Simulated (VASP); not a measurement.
# Ge in VASP: a series of runs, part 3 of 3

VASP 6.6.1. The steps go on from the part before.

### Step 5. Single point, HSE06

This run uses another cell than the first one, of 18.72 Å³/atom.

POSCAR

```
Ge
1.0
    0.0000000000      2.9487763418      4.9928852534
    2.5434354600      0.0000000000      4.9928852534
    2.5434354600      2.9487763418      0.0000000000
Ge
4
Direct
    0.7254760848      0.2745239152      0.7254760848
    0.2745239152      0.7254760848      0.2745239152
    0.2114043895      0.2114043895      0.7885956105
    0.7885956105      0.7885956105      0.2114043895
```

INCAR.step1

```
  ALGO = Normal
  EDIFF = 1E-5
  ENCUT = 520
  GGA = PE
  ISIF = 2
  ISMEAR = -1
  KPAR = 4
  LASPH = True
  LCHARG = False
  LREAL = False
  LWAVE = True
  NBANDS = 36
  NELM = 60
  PREC = Accurate
  SIGMA = 0.05
```

INCAR.step2

```
  ALGO = Normal
  EDIFF = 1E-6
  ENCUT = 520
  GGA = PE
  HFSCREEN = 0.2079
  ISIF = 2
  ISMEAR = -1
  ISTART = 1
  KPAR = 4
  LASPH = True
  LCHARG = False
  LHFCALC = True
  LREAL = False
  LWAVE = False
  NBANDS = 36
  NELM = 60
  PREC = Accurate
  PRECFOCK = Normal
  SIGMA = 0.05
```

KPOINTS

```
k-points
0
Gamma
  4 4 4
```

Potentials or basis: VASP PAW PBE potentials, release 64 (Ge_d).

Launch:

```bash
$ cat potpaw_PBE.64/Ge_d/POTCAR > POTCAR
$ cp INCAR.step1 INCAR
$ mpirun -np 4 vasp_std > vasp.out
$ cp INCAR.step2 INCAR
$ mpirun -np 4 vasp_std > vasp.out
```

OUTCAR:

```text
EDIFF = 1E-6
   ENCUT = 520
   GGA = PE
   HFSCREEN = 0.2079
   ISIF = 2
   ISMEAR = -1
   ISTART = 1
   LASPH = True
   LHFCALC = True
   LREAL = False
   NELM = 60
   PREC = Accurate
   PRECFOCK = Normal

 ion  position               nearest neighbor table
   1  0.725  0.275  0.725-   2 2.56   2 2.56   2 2.66   3 2.66   4 2.66
   2  0.275  0.725  0.275-   1 2.56   1 2.56   1 2.66   3 2.66   4 2.66
   3  0.211  0.211  0.789-   4 2.66   4 2.66   1 2.66   2 2.66
   4  0.789  0.789  0.211-   3 2.66   3 2.66   1 2.66   2 2.66

  LATTYP: Found a face centered orthorhombic cell.
 ALAT       =     5.0868709200
 B/A-ratio  =     1.1593674729
 C/A-ratio  =     1.9630477486

  Lattice vectors:

 A1 = (   0.0000000000,   2.9487763418,   4.9928852534)
 A2 = (   2.5434354600,   0.0000000000,   4.9928852534)
 A3 = (   2.5434354600,   2.9487763418,   0.0000000000)

Analysis of symmetry for initial positions (statically):
=====================================================================
 Subroutine PRICEL returns:
 Original cell was already a primitive cell.

 Routine SETGRP: Setting up the symmetry group for a
 face centered orthorhombic supercell.

 Subroutine GETGRP returns: Found  8 space group operations
 (whereof  8 operations were pure point group operations)
 out of a pool of  8 trial point group operations.

The static configuration has the point symmetry D_2h.

Analysis of symmetry for dynamics (positions and initial velocities):
=====================================================================
 Subroutine PRICEL returns:
 Original cell was already a primitive cell.

 Routine SETGRP: Setting up the symmetry group for a
 face centered orthorhombic supercell.

 Subroutine GETGRP returns: Found  8 space group operations
 (whereof  8 operations were pure point group operations)
 out of a pool of  8 trial point group operations.

The dynamic configuration has the point symmetry D_2h.

 Subroutine INISYM returns: Found  8 space group operations
 (whereof  8 operations are pure point group operations),
 and found     1 'primitive' translations

----------------------------------------------------------------------------------------

                                     Primitive cell

  volume of cell :      74.8935

  direct lattice vectors                    reciprocal lattice vectors
     0.000000000  2.948776342  4.992885253    -0.196584505  0.169561860  0.100142498
     2.543435460  0.000000000  4.992885253     0.196584505 -0.169561860  0.100142498
     2.543435460  2.948776342  0.000000000     0.196584505  0.169561860 -0.100142498

  length of vectors
     5.798636483  5.603388894  3.894142506     0.278253862  0.278253862  0.278253862

  position of ions in fractional coordinates (direct lattice)
     0.725476085  0.274523915  0.725476085
     0.274523915  0.725476085  0.274523915
     0.211404389  0.211404389  0.788595611
     0.788595611  0.788595611  0.211404389

  ion indices of the primitive-cell ions
   primitive index   ion index
                 1           1
                 2           2
                 3           3
                 4           4

[... 44 lines left out ...]
 -0.250000  0.250000  0.500000      2.000000
  0.000000  0.500000  0.500000      1.000000
   k-points           NKPTS =     18   k-points in BZ     NKDIM =     64   number of bands    NBANDS=     36
   number of dos      NEDOS =    301   number of ions     NIONS =      4
   total plane-waves  NPLWV =  60480
   dimension x,y,z NGX =    48 NGY =   42 NGZ =   30
   dimension x,y,z NGXF=    96 NGYF=   84 NGZF=   60
   ions per type =               4
   NGX,Y,Z   is equivalent  to a cutoff of  13.76, 12.46, 12.81 a.u.
   NGXF,Y,Z  is equivalent  to a cutoff of  27.52, 24.92, 25.61 a.u.
 SYSTEM =  unknown system
   PREC   = accura    normal or accurate (medium, high low for compatibility)
   ISTART =      1    job   : 0-new  1-cont  2-samecut
   ICHARG =      0    charge: 1-file 2-atom 10-const
   ISPIN  =      1    spin polarized calculation?
   LNONCOLLINEAR =      F non collinear calculations
   LSORBIT =      F    spin-orbit coupling
   LASPH  =      T    aspherical Exc in radial PAW
   ENCUT  =  520.0 eV  38.22 Ry    6.18 a.u.  10.78 10.42  7.24*2*pi/ulx,y,z
   NELM   =     60;   NELMIN=  2; NELMDL=  0     # of ELM steps
   EDIFF  = 0.1E-05   stopping-criterion for ELM
   LREAL  =      F    real-space projection
   EDIFFG = 0.1E-04   stopping-criterion for IOM
   NSW    =      0    number of steps for IOM
   IBRION =     -1    ionic relax: 0-MD 1-quasi-New 2-CG
   NFREE  =      0    steps in history (QN), initial steepest desc. (CG)
   ISIF   =      2    stress and relaxation
   ISYM   =      3    0-nonsym 1-usesym 2-fastsym
   POTIM  = 0.5000    time-step for ionic-motion
   TEBEG  =    0.0;   TEEND  =   0.0 temperature during run
   PSTRESS=    0.0 pullay stress
   NELECT =      56.0000    total number of electrons
   NUPDOWN=      -1.0000    fix difference up-down
   EMIN   =  10.00;   EMAX   =-10.00  energy-range for DOS
   EFERMI =   0.00;   METHOD = LEGACY
   ISMEAR =    -1;   SIGMA  =   0.05  broadening in eV -4-tet -1-fermi 0-gaus
   EFERMI_NEDOS =   21; number of points for ismear=-14 and -15
   IALGO  =     38    algorithm
   IMIX   =      1    mixing-type and parameters
     AMIX     =   0.40;   BMIX     =  1.00
     AMIX_MAG =   1.60;   BMIX_MAG =  1.00
  volume/ion in A,a.u.               =      18.72       126.35
  Fermi-wavevector in a.u.,A,eV,Ry     =   1.485900  2.807943 30.040270  2.207898
  Thomas-Fermi vector in A             =   2.599253
   LORBIT       =      0    0 simple, 1 ext, 2 COOP (PROOUT), +10 PAW based schemes
   GGA     = PE    functional components
   LHFCALC =     T    Hartree Fock is set to
   PRECFOCK=normal    Normal, Fast or Accurate (Low or Medium for compatibility)
   ENCUT4O =  -1.0   cutoff for four orbital integrals eV
   NKREDX  =     1    reduce k-point grid by
   NKREDY  =     1    reduce k-point grid by
   NKREDZ  =     1    reduce k-point grid by
   AEXX    =    0.2500 exact exchange contribution
   HFSCREEN=    0.2079 screening length (either q_TF or 0.3 A-1)
   HFSCREENC=   0.2079 screening length for correlation (either q_TF or 0.3 A-1)
   ENCUTFOCK=  -1.0 apply spherical cutoff to Coloumb kernel
   IVDW    =     0    specifies the selected vdW correction
   LEPSILON=     F    determine dielectric tensor
   LRPA    =     F    only Hartree local field effects (RPA)
 non-spin polarized calculation
  energy-cutoff  :      520.00
  volume of cell :       74.89
 maximum number of plane-waves:      2042
 NGX is ok and might be reduce to    48

 number of electron      56.0000008 magnetization

 Free energy of the ion-electron system (eV)
  ---------------------------------------------------
  ext. energy  EPLUGINS =         0.00000000
  ---------------------------------------------------
  free energy    TOTEN  =       -20.11292521 eV

  energy without entropy =      -20.10360332  energy(sigma->0) =      -20.10826426

 E-fermi :   6.7246     XC(G=0):  -9.2625

 val. band max:        6.4922985079   @ k =   0.2500   0.0000   0.0000
 cond. band min:       6.7491382998   @ k =   0.5000   0.2500  -0.0000
 fundamental gap:      0.2568397919
 Fermi energy:         6.7245836758

 k-point     1 :       0.0000    0.0000    0.0000
  band No.  band energies     occupation
      1     -21.5983      2.00000
      2     -21.5488      2.00000
      3     -21.5087      2.00000
      4     -21.5077      2.00000
      5     -21.4923      2.00000
      6     -21.4887      2.00000
[... 691 lines left out ...]
     35      15.7304      0.00000
     36      19.4836      0.00000

------------------------ aborting loop because EDIFF is reached ----------------------------------------

  FORCE on cell =-STRESS in cart. coord.  units (eV):
  Direction    XX          YY          ZZ          XY          YZ          ZX
  --------------------------------------------------------------------------------------
  -------------------------------------------------------------------------------------
  Total        0.0425068      0.0363113      0.0440176      0.0000000      0.0000000      0.0000000
  in kB        0.9093365      0.7767993      0.9416575      0.0000000      0.0000000      0.0000000
  external PRESSURE =       0.8759311 kB  Pullay stress =       0.0000000 kB

 VOLUME and BASIS-vectors are now :
 -----------------------------------------------------------------------------
  energy-cutoff  :      520.00
  volume of cell :       74.89
      direct lattice vectors                 reciprocal lattice vectors
     0.000000000  2.948776342  4.992885253    -0.196584505  0.169561860  0.100142498
     2.543435460  0.000000000  4.992885253     0.196584505 -0.169561860  0.100142498
     2.543435460  2.948776342  0.000000000     0.196584505  0.169561860 -0.100142498

 POSITION                                       TOTAL-FORCE (eV/Angst)
 -----------------------------------------------------------------------------------
      2.54344      4.27853      4.99289         0.000000     -0.002253     -0.000000
      2.54344      1.61902      4.99289         0.000000      0.002253      0.000000
      2.54344      2.94878      2.11104        -0.000000      0.000000     -0.003921
      2.54344      2.94878      7.87473         0.000000      0.000000      0.003921
 -----------------------------------------------------------------------------------
    total drift:                               -0.000000      0.000000     -0.000000

  FREE ENERGIE OF THE ION-ELECTRON SYSTEM (eV)
  ---------------------------------------------------
  free  energy   TOTEN  =       -20.1129252079 eV

  energy  without entropy=      -20.1036033200  energy(sigma->0) =      -20.10826426
```

Wall time 1.5 h (4 MPI ranks of Intel Xeon Platinum 8259CL at 2.50GHz (Skylake/Cascade Lake), shared host); peak memory 0.39 GiB.

What came out:

| Quantity | Value |
| --- | --- |
| Free energy | -20.1129 eV |
| Pressure | 0.1 GPa |
| Largest force | 0.004 eV/Å |
| Band gap on the k mesh | zero (bands 28 and 29 overlap by 3.18 eV) |

Forces in eV/Å, atoms in the order of the input:
```
Ge   0.000 -0.002  0.000
Ge   0.000  0.002  0.000
Ge   0.000  0.000 -0.004
Ge   0.000  0.000  0.004
```

Caveat: the k points lie up to 0.44 Å⁻¹ apart, too coarse for converged energies and pressures of a metal; the PAW data sets were made with another functional, which shifts forces and pressure a little.

### Step 6. Relaxation of the atoms, PBEsol

This run uses another cell than the first one, of 19.41 Å³/atom.

INCAR

```
SYSTEM = Ge
PREC = Accurate ; ENCUT = 520
EDIFF = 1E-6 ; ISMEAR = -1
SIGMA = 0.05 ; LREAL = .FALSE.
LASPH = .TRUE. ; NELM = 60
ALGO = Fast ; ISIF = 2
LWAVE = .FALSE. ; LCHARG = .FALSE.
GGA = PS ; IBRION = 2
NSW = 60 ; EDIFFG = -0.01
```

KPOINTS

```
regular mesh
0
G
  6 6 6
  0 0 0
```

POSCAR

```
Ge
1.0
   -0.0577148000      2.8857400000      5.1156650000
    2.6304970000     -0.0526099400      5.1156650000
    2.5727822000      2.8331300600      0.0000000000
Ge
4
Direct
    0.7264900000      0.2735100000      0.7264900000
    0.2735100000      0.7264900000      0.2735100000
    0.2181330000      0.2181330000      0.7818670000
    0.7818670000      0.7818670000      0.2181330000
```

Potentials or basis: VASP PAW PBE potentials, release 64 (Ge_d).

Launch:

```bash
$ cat potpaw_PBE.64/Ge_d/POTCAR > POTCAR
$ mpirun -np 1 vasp_std > vasp.out
```

It took 19 min on 1 thread of Oxide Virtual Turin-like, shared host; peak memory 0.29 GiB.

Results (log left out):

```
Free energy                  : -18.9692 eV
Energy gained by relaxing    : 0.1 meV/atom
Ionic steps                  : 10
Pressure after relaxing      : -3.2 GPa
Largest force after relaxing : 0.005 eV/Å
Band gap on the k mesh       : zero (bands 28 and 29 overlap by 3.25 eV)
```

Forces in eV/Å, atoms in the order of the input:
```
Ge   0.000 -0.005  0.000
Ge   0.000  0.005  0.000
Ge   0.000  0.000  0.001
Ge   0.000  0.000 -0.001
```

Stress tensor (GPa, compression positive):
```
-1.54  2.24  0.00
 2.24 -3.62  0.00
 0.00  0.00 -4.55
```

The path:
| step | energy change (eV) | largest force (eV/Å) | pressure (GPa) |
| --- | --- | --- | --- |
| 1 | 0.0000 | 0.0359 | -3.30 |
| 2 | -0.0001 | 0.0207 | -3.23 |
| 3 | -0.0002 | 0.0196 | -3.23 |
| 4 | -0.0003 | 0.0230 | -3.24 |
| 5 | -0.0003 | 0.0227 | -3.22 |
| 6 | -0.0003 | 0.0187 | -3.24 |
| 7 | -0.0003 | 0.0218 | -3.21 |
| 8 | -0.0003 | 0.0189 | -3.24 |
| 9 | -0.0004 | 0.0149 | -3.23 |
| 10 | -0.0006 | 0.0054 | -3.24 |

Final structure:
```
Ge
1.0
    -0.05771    2.88574    5.11566
     2.63050   -0.05261    5.11566
     2.57278    2.83313    0.00000
Ge
4
Direct
  0.72684 0.27316 0.72824
  0.27316 0.72684 0.27176
  0.21928 0.21928 0.78072
  0.78072 0.78072 0.21928
```

Levels at points of the mesh, in eV from the Fermi level:
| k point | band 25 | band 26 | band 27 | band 28 | band 29 | band 30 | band 31 | band 32 |
| --- | --- | --- | --- | --- | --- | --- | --- | --- |
| (0.00, 0.00, 0.00) | -2.96 | -2.51 | -2.06 | -1.82 | -1.41 | 2.95 | 3.68 | 4.04 |
| (0.50, 0.00, 0.00) | -1.93 | -1.64 | -0.61 | 0.99 | 1.15 | 1.21 | 2.55 | 2.65 |
| (0.50, 0.50, 0.00) | -2.14 | -1.84 | -0.22 | 0.50 | 0.97 | 1.12 | 1.98 | 2.67 |
| (0.00, 0.00, 0.50) | -2.07 | -1.67 | -0.92 | 0.54 | 0.78 | 1.02 | 2.01 | 2.06 |
| (0.50, 0.00, 0.50) | -4.62 | -4.14 | -3.18 | -2.69 | -1.24 | -0.85 | 3.57 | 4.65 |
| (0.00, 0.50, 0.50) | -5.73 | -5.26 | -3.51 | -2.07 | -1.88 | 2.78 | 3.73 | 3.97 |

Caveat: the PAW data sets were made with another functional, which shifts forces and pressure a little.

### Step 7. The runs side by side

| task | level | cell | k mesh | cutoff (eV) | second try | grid for exact exchange (PRECFOCK) | share of exact exchange | screening parameter | gap on the mesh (eV) | pressure (GPa) | largest force (eV/Å) |
| --- | --- | --- | --- | --- | --- | --- | --- | --- | --- | --- | --- |
| single point | PBE | a = 5.989, b = 5.865, c = 3.981 Å, angles 72.1, 68.7, 39.2°, 4 atoms, atomic positions A | 7 × 7 × 7 | 520 | - | - | - | - | none | -3.5 | 0.05 |
| relaxation of cell and atoms | PBEsol | relaxed to 2 GPa from a = 5.873, b = 5.752, c = 3.905 Å, angles 72.1, 68.7, 39.2°, 4 atoms, atomic positions A | 7 × 7 × 7 | 620 | timeout | - | - | - | none | 2.1 | - |
| relaxation of cell and atoms | PBEsol | relaxed to 5 GPa from a = 5.873, b = 5.752, c = 3.905 Å, angles 72.1, 68.7, 39.2°, 4 atoms, atomic positions A | 7 × 7 × 7 | 620 | timeout | - | - | - | none | 5.0 | 0.01 |
| single point | HSE06 | a = 5.799, b = 5.603, c = 3.894 Å, angles 72.8, 67.4, 39.9°, 4 atoms, atomic positions B | 4 × 4 × 4 | 520 | - | Normal | 0.25 | 0.2079 1/Å | none | 0.1 | - |
| relaxation of the atoms | PBEsol | atoms relaxed from a = 5.874, b = 5.753, c = 3.827 Å, angles 72.5, 69.1, 40.0°, 4 atoms, atomic positions A | 6 × 6 × 6 | 520 | - | - | - | - | none | -3.2 | 0.01 |

Alike in all rows: potentials or basis VASP PAW PBE potentials, release 64 (Ge_d); no spin polarisation; smearing fermi-dirac 0.05 eV.

Caveats: some runs use coarse meshes; the PAW data sets were made with another functional, which shifts forces and pressure a little (at least some runs); the cell is relaxed towards a set pressure, so the run minimises the enthalpy, not the energy (at least some runs); the cell stands under tension (at least some runs).

Absolute energies hang on the potentials; compare differences alone.

The gap in the log of VASP goes by the Fermi energy; the results here count the filled bands.